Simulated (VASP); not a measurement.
# SnO2 (I4_1/amd) in VASP: further runs, part 2 of 2

VASP 6.6.1.

### Step 3. Single point, LDA

Contents of INCAR:

```
PREC = Accurate ; ENCUT = 520
EDIFF = 1E-6 ; ISMEAR = 0
SIGMA = 0.01 ; LREAL = False
LASPH = True ; NELM = 60
ALGO = Normal ; ISIF = 2
LWAVE = False ; LCHARG = False
NBANDS = 35
```

Contents of KPOINTS:

```
Automatic mesh
0
Gamma
  10 10 10
```

Contents of POSCAR:

```
SnO2
1.0
   -2.0000686112      2.0000686112      5.1236788559
    2.0000686112     -2.0000686112      5.1236788559
    2.0000686112      2.0000686112     -5.1236788559
Sn O
2 4
Direct
    0.0000000000      0.0000000000      0.0000000000
    0.7500000000      0.2500000000      0.5000000000
    0.5465225900      0.0465225900      0.5000000000
    0.2034774100      0.2034774100      0.0000000000
    0.9534774100      0.4534774100      0.5000000000
    0.7965225900      0.7965225900      0.0000000000
```

Potentials or basis: VASP PAW LDA potentials, release 64 (Sn_d, O).

On the command line:

```console
> cat potpaw_LDA.64/Sn_d/POTCAR potpaw_LDA.64/O/POTCAR > POTCAR
> mpirun -np 1 vasp_std > vasp.out
```

OUTCAR:

```text
PREC = Accurate
   ENCUT = 520
   EDIFF = 1E-6
   ISMEAR = 0
   LREAL = False
   LASPH = True
   NELM = 60
   ISIF = 2

 ion  position               nearest neighbor table
   1  0.000  0.000  0.000-   3 2.06   5 2.06   3 2.06   5 2.06   4 2.09   6 2.09   2 3.25   2 3.25
                             2 3.25   2 3.25
   2  0.750  0.250  0.500-   6 2.06   4 2.06   6 2.06   4 2.06   3 2.09   5 2.09   1 3.25   1 3.25
                             1 3.25   1 3.25
   3  0.547  0.047  0.500-   1 2.06   1 2.06   2 2.09
   4  0.203  0.203  0.000-   2 2.06   2 2.06   1 2.09
   5  0.953  0.453  0.500-   1 2.06   1 2.06   2 2.09
   6  0.797  0.797  0.000-   2 2.06   2 2.06   1 2.09

  LATTYP: Found a body centered tetragonal cell.
 ALAT       =     4.0001372224
 C/A-ratio  =     2.5617515455

  Lattice vectors:

 A1 = (  -2.0000686112,   2.0000686112,   5.1236788559)
 A2 = (   2.0000686112,  -2.0000686112,   5.1236788559)
 A3 = (   2.0000686112,   2.0000686112,  -5.1236788559)

Analysis of symmetry for initial positions (statically):
=====================================================================
 Subroutine PRICEL returns:
 Original cell was already a primitive cell.

 Routine SETGRP: Setting up the symmetry group for a
 body centered tetragonal supercell.

 Subroutine GETGRP returns: Found 16 space group operations
 (whereof  8 operations were pure point group operations)
 out of a pool of 16 trial point group operations.

The static configuration has the point symmetry D_2d.
 The point group associated with its full space group is D_4h.

Analysis of symmetry for dynamics (positions and initial velocities):
=====================================================================
 Subroutine PRICEL returns:
 Original cell was already a primitive cell.

 Routine SETGRP: Setting up the symmetry group for a
 body centered tetragonal supercell.

 Subroutine GETGRP returns: Found 16 space group operations
[... 134 lines left out ...]
  Fermi-wavevector in a.u.,A,eV,Ry     =   1.406583  2.658057 26.918799  1.978476
  Thomas-Fermi vector in A             =   2.528929
   LORBIT       =      0    0 simple, 1 ext, 2 COOP (PROOUT), +10 PAW based schemes
   GGA     = CA    functional components
   LHFCALC =     F    Hartree Fock is set to
   AEXX    =    0.0000 exact exchange contribution
   IVDW    =     0    specifies the selected vdW correction
   LEPSILON=     F    determine dielectric tensor
   LRPA    =     F    only Hartree local field effects (RPA)
 non-spin polarized calculation
 Gauss-broadening in eV      SIGMA  =   0.01
  energy-cutoff  :      520.00
  volume of cell :       81.98
 maximum number of plane-waves:      2244
 NGX is ok and might be reduce to    48

 number of electron      52.0000007 magnetization

 Free energy of the ion-electron system (eV)
  ---------------------------------------------------
  ext. energy  EPLUGINS =         0.00000000
  ---------------------------------------------------
  free energy    TOTEN  =       -41.72472023 eV

  energy without entropy =      -41.72472023  energy(sigma->0) =      -41.72472023

 E-fermi :   3.8182     XC(G=0): -10.8688

 val. band max:        3.7504450821   @ k =  -0.4000   0.4000   0.0000
 cond. band min:       5.2719518529   @ k =   0.0000   0.0000   0.0000
 fundamental gap:      1.5215067707
 Fermi energy:         3.8181512135

 k-point     1 :       0.0000    0.0000    0.0000
  band No.  band energies     occupation
      1     -16.5462      2.00000
      2     -16.5305      2.00000
      3     -16.3998      2.00000
      4     -15.8541      2.00000
      5     -15.7551      2.00000
      6     -15.7551      2.00000
[... 901 lines left out ...]
     34      14.7923      0.00000
     35      16.1467      0.00000

 [... further k-points ...]

------------------------ aborting loop because EDIFF is reached ----------------------------------------

  FORCE on cell =-STRESS in cart. coord.  units (eV):
  Direction    XX          YY          ZZ          XY          YZ          ZX
  --------------------------------------------------------------------------------------
  -------------------------------------------------------------------------------------
  Total       -1.3968733     -1.3968733     -1.8758926      0.0000000      0.0000000      0.0000000
  in kB      -27.2983207    -27.2983207    -36.6595273      0.0000000      0.0000000      0.0000000
  external PRESSURE =     -30.4187229 kB  Pullay stress =       0.0000000 kB

 VOLUME and BASIS-vectors are now :
 -----------------------------------------------------------------------------
  energy-cutoff  :      520.00
  volume of cell :       81.98
      direct lattice vectors                 reciprocal lattice vectors
    -2.000068611  2.000068611  5.123678856     0.000000000  0.249991424  0.097586132
     2.000068611 -2.000068611  5.123678856     0.249991424  0.000000000  0.097586132
     2.000068611  2.000068611 -5.123678856     0.249991424  0.249991424  0.000000000

 POSITION                                       TOTAL-FORCE (eV/Angst)
 -----------------------------------------------------------------------------------
      0.00000      0.00000      0.00000        -0.000000     -0.000000      0.000000
     -0.00000      2.00007      2.56184        -0.000000     -0.000000     -0.000000
      0.00000      2.00007      0.47673         0.000000      0.000000      0.157887
      0.00000      0.00000      2.08511        -0.000000     -0.000000     -0.157887
      0.00000      2.00007      4.64695        -0.000000     -0.000000     -0.157887
      0.00000      0.00000      8.16225         0.000000      0.000000      0.157887
 -----------------------------------------------------------------------------------
    total drift:                                0.000000      0.000000     -0.000000

  FREE ENERGIE OF THE ION-ELECTRON SYSTEM (eV)
  ---------------------------------------------------
  free  energy   TOTEN  =       -41.7247202332 eV

  energy  without entropy=      -41.7247202332  energy(sigma->0) =      -41.72472023
```

OSZICAR:

```text
N       E                     dE             d eps       ncg     rms          rms(c)
DAV:   1     0.646157658536E+03    0.64616E+03   -0.25510E+04  7730   0.224E+03
DAV:   2     0.585811359912E+02   -0.58758E+03   -0.55354E+03  7780   0.608E+02
DAV:   3    -0.424010598527E+02   -0.10098E+03   -0.99049E+02  7725   0.211E+02
DAV:   4    -0.478912208819E+02   -0.54902E+01   -0.54513E+01  8980   0.540E+01
DAV:   5    -0.480415068228E+02   -0.15029E+00   -0.15007E+00  8725   0.941E+00    0.158E+01
DAV:   6    -0.417771307665E+02    0.62644E+01   -0.18178E+01 11567   0.675E+01    0.627E+00
DAV:   7    -0.418206801536E+02   -0.43549E-01   -0.22061E+00  7862   0.823E+00    0.322E+00
DAV:   8    -0.417419675587E+02    0.78713E-01   -0.27252E-01 11023   0.462E+00    0.776E-01
DAV:   9    -0.417244960453E+02    0.17472E-01   -0.48178E-02 11504   0.342E+00    0.144E-01
DAV:  10    -0.417247480082E+02   -0.25196E-03   -0.47016E-03 10474   0.698E-01    0.667E-02
DAV:  11    -0.417247162682E+02    0.31740E-04   -0.43515E-04 11513   0.271E-01    0.207E-02
DAV:  12    -0.417247251208E+02   -0.88525E-05   -0.59131E-05  8008   0.457E-02    0.190E-02
DAV:  13    -0.417247201147E+02    0.50060E-05   -0.21773E-05  9530   0.620E-02    0.227E-03
DAV:  14    -0.417247202332E+02   -0.11847E-06   -0.21093E-06  5813   0.136E-02
   1 F= -.41724720E+02 E0= -.41724720E+02  d E =-.358471E-24
```

Run time: 5.9 min. Hardware: 1 thread of AMD EPYC 9R45 (Zen 5), shared host; peak memory 0.37 GiB.

Results:

```yaml
Free_energy: -41.7247 eV
Pressure: -3.0 GPa
Largest_force: 0.158 eV/Å
Band_gap_on_the_k_mesh: 1.52 eV (least direct gap 1.91 eV)
```

Forces in eV/Å, atoms in the order of the input:
```
Sn   0.000  0.000  0.000
Sn   0.000  0.000  0.000
O    0.000  0.000  0.158
O    0.000  0.000 -0.158
O    0.000  0.000 -0.158
O    0.000  0.000  0.158
```

Stress tensor (GPa, compression positive):
```
-2.73  0.00  0.00
 0.00 -2.73  0.00
 0.00  0.00 -3.67
```

Caveat: the cell stands under tension; spin-orbit coupling is left out, which moves the levels of the heavy elements.

### Step 4. Single point, r2SCAN

POSCAR is that of step 3.

Contents of INCAR.step1:

```
SYSTEM = SnO2
PREC     = Accurate       ! precision mode
ENCUT    = 520            ! plane-wave cutoff, eV
ISMEAR   = 0              ! smearing method
SIGMA    = 0.01           ! smearing width, eV
LREAL    = .False.        ! projectors in reciprocal space
LASPH    = .True.         ! aspherical terms in the spheres
NELM     = 80             ! most SCF steps
NBANDS   = 35             ! bands
GGA      = PE             ! functional
ALGO     = Normal         ! electronic algorithm
EDIFF    = 1E-4           ! SCF threshold, eV
LWAVE    = .True.         ! write WAVECAR
LCHARG   = .False.        ! write CHGCAR
```

Contents of INCAR.step2:

```
SYSTEM = SnO2
PREC     = Accurate       ! precision mode
ENCUT    = 520            ! plane-wave cutoff, eV
EDIFF    = 1E-6           ! SCF threshold, eV
ISMEAR   = 0              ! smearing method
SIGMA    = 0.01           ! smearing width, eV
LREAL    = .False.        ! projectors in reciprocal space
LASPH    = .True.         ! aspherical terms in the spheres
NELM     = 80             ! most SCF steps
ALGO     = Normal         ! electronic algorithm
ISIF     = 2              ! what is computed and relaxed
LWAVE    = .False.        ! write WAVECAR
LCHARG   = .False.        ! write CHGCAR
METAGGA  = R2SCAN         ! meta-GGA
LMIXTAU  = .True.       
NBANDS   = 35             ! bands
ISTART   = 1
```

Contents of KPOINTS:

```
regular mesh
0
Gamma
  10 10 10
  0 0 0
```

Potentials or basis: VASP PAW PBE potentials, release 64 (Sn_d, O).

On the command line:

```console
> cat potpaw_PBE.64/Sn_d/POTCAR potpaw_PBE.64/O/POTCAR > POTCAR
> cp INCAR.step1 INCAR
> mpirun -np 1 vasp_std > vasp.out
> cp INCAR.step2 INCAR
> mpirun -np 1 vasp_std > vasp.out
```

Wall time 25 min (1 thread of AMD EPYC 9R45 (Zen 5), shared host); peak memory 0.46 GiB.

The run converged. Its results:

| Property | Result |
| --- | --- |
| Free energy | -84.1081 eV |
| Pressure | 0.1 GPa |
| Largest force | 0.010 eV/Å |
| Band gap on the k mesh | 2.30 eV (least direct gap 2.70 eV) |

Forces on the atoms (eV/Å):
```
Sn   0.000  0.000  0.000
Sn   0.000  0.000  0.000
O    0.000  0.000  0.010
O    0.000  0.000 -0.010
O    0.000  0.000 -0.010
O    0.000  0.000  0.010
```

Stress tensor (GPa, compression positive):
```
 0.23  0.00  0.00
 0.00  0.23  0.00
 0.00  0.00 -0.17
```

Levels at points of the mesh, in eV from the valence-band top:
```
           k point  band 22  band 23  band 24  band 25  band 26  band 27  band 28  band 29  band 30  band 31
(0.00, 0.00, 0.00)    -1.00    -0.67    -0.67    -0.40    -0.40     2.30     6.34     9.95    10.60    10.76
(0.50, 0.00, 0.00)    -1.07    -0.79    -0.78    -0.57    -0.35     5.71     7.05     8.62     9.45    10.73
(0.50, 0.50, 0.00)    -0.83    -0.77    -0.77    -0.04    -0.04     8.19     8.19     8.48     8.48     9.60
(0.50, 0.50, 0.50)    -2.69    -1.03    -1.03    -0.29    -0.29     4.98     4.98     8.29     8.29    12.95
```

Caveat: the PAW data sets were made with another functional, which shifts forces and pressure a little; spin-orbit coupling is left out, which moves the levels of the heavy elements.

### Step 5. The runs side by side

| task | level | potentials or basis | cell | k mesh | cutoff (eV) | smearing | gap on the mesh (eV) | pressure (GPa) | largest force (eV/Å) |
| --- | --- | --- | --- | --- | --- | --- | --- | --- | --- |
| relaxation of cell and atoms | PBEsol | VASP PAW PBE potentials, release 64 (Sn_d, O) | relaxed | 9 × 9 × 9 | 600 | fermi-dirac 0.05 eV | 1.50 | 0.0 | 0.01 |
| single point | LDA | VASP PAW LDA potentials, release 64 (Sn_d, O) | as given | 10 × 10 × 10 | 520 | gaussian 0.01 eV | 1.52 | -3.0 | 0.16 |
| single point | r2SCAN | VASP PAW PBE potentials, release 64 (Sn_d, O) | as given | 10 × 10 × 10 | 520 | gaussian 0.01 eV | 2.30 | 0.1 | 0.01 |

Alike in all rows: no spin polarisation.

Caveats: spin-orbit coupling is left out, which moves the levels of the heavy elements; the PAW data sets were made with another functional, which shifts forces and pressure a little (at least some runs); the cell stands under tension (at least some runs).

Total energies depend on the potentials used, so only differences within one code and one set of settings carry meaning.
